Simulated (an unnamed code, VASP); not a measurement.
Two plane-wave programs on ZnAu

Contents of INCAR:

```
SYSTEM = ZnAu
PREC     = Accurate       ! precision mode
ENCUT    = 600            ! plane-wave cutoff, eV
EDIFF    = 1E-6           ! SCF threshold, eV
ISMEAR   = -1             ! smearing method
SIGMA    = 0.1            ! smearing width, eV
LREAL    = .FALSE.        ! projectors in reciprocal space
LASPH    = .TRUE.         ! aspherical terms in the spheres
NELM     = 60             ! most SCF steps
ALGO     = Normal         ! electronic algorithm
ISIF     = 3              ! what is computed and relaxed
LWAVE    = .FALSE.        ! write WAVECAR
LCHARG   = .FALSE.        ! write CHGCAR
GGA      = CA             ! functional
IBRION   = 2              ! ionic algorithm
NSW      = 80             ! ionic steps
EDIFFG   = -0.01          ! ionic threshold
```

KPOINTS

```
regular mesh
0
G
  10 10 10
  0 0 0
```

POSCAR

```
ZnAu
1.0
    3.1779670000      0.0000000000      0.0000000000
    0.0000000000      3.1779670000      0.0000000000
    0.0000000000      0.0000000000      3.1779670000
Au Zn
1 1
Direct
    0.0000000000      0.0000000000      0.0000000000
    0.5000000000      0.5000000000      0.5000000000
```

Input for the unnamed code:

```yaml
crystal:
  lattice:
    - [3.177967, 0.0, 0.0]
    - [0.0, 3.177967, 0.0]
    - [0.0, 0.0, 3.177967]
  atoms:
    - { symbol: Au, position: [0.0, 0.0, 0.0] }
    - { symbol: Zn, position: [0.5, 0.5, 0.5] }
  symmetry: { tolerance: 0.0003 }
hamiltonian:
  xc: lda
  pseudopotentials: { kind: paw }
basis:
  ecutwfc: 420
magnetization:
  spin_polarized: false
scf:
  occupations: { method: fermi_dirac, width: 0.1 }
kpoints:
  mp_grid: { grid: [10, 10, 10], shift: [0, 0, 0] }
output:
  forces: true
  stress: true
  eigenvalues: true
relax:
  max_steps: 60
  cell: {}
```

Alike in both runs: task relaxation of cell and atoms; functional LDA; k mesh 10 × 10 × 10; occupations fermi-dirac, width 0.1 eV; no spin polarisation.

```csv
,VASP,unnamed code
version,VASP 6.6.1,unnamed code
potentials or method,"VASP PAW LDA potentials, release 64 (Au, Zn)",PAW plane waves
plane-wave cutoff (eV),600,420
valence electrons in the cell,23,31
```

The unnamed code gave:

```
gap on the k mesh at the Fermi level, each at its own relaxed structure (eV)  : none
relaxed volume (Å³/atom)                                                      : 14.83
relaxed length of the cell vector where the two differ most in proportion (Å) : 3.095
```

**Question.** What did VASP give for the same quantities?

**Answer.** gap on the k mesh at the Fermi level, each at its own relaxed structure (eV): none; relaxed volume (Å³/atom): 14.89; relaxed length of the cell vector where the two differ most in proportion (Å): 3.100.

LDA's correlation is that of Perdew and Zunger in VASP and of Perdew and Wang (1992) in the unnamed code. A gap of «none» marks a metal or a gap that the smearing closes. VASP's potentials hold 23 valence electrons a cell and the unnamed code's 31, so a difference there can come from the potentials and not from the codes.

Neither program's run includes spin-orbit coupling.

Cost of the runs:

|  | unnamed code | VASP |
| --- | --- | --- |
| wall time | 3.6 s | not given |
| run on | 2 threads | 1 core |
| processor | Intel Xeon 6975P-C (Granite Rapids) | Intel Xeon (Emerald Rapids) |
| launch command | `dft run input.yaml --threads 2 --pin off --max-ram 5632MiB --backend cpu --events-out ev --progress --plain --runs-dir out` | `mpirun -np 1 vasp_std > vasp.out` |

Each time is that of a single run on a shared host, so it is rough. The unnamed code's time covers its whole relaxation, of 5 steps. The unnamed code was a development build.
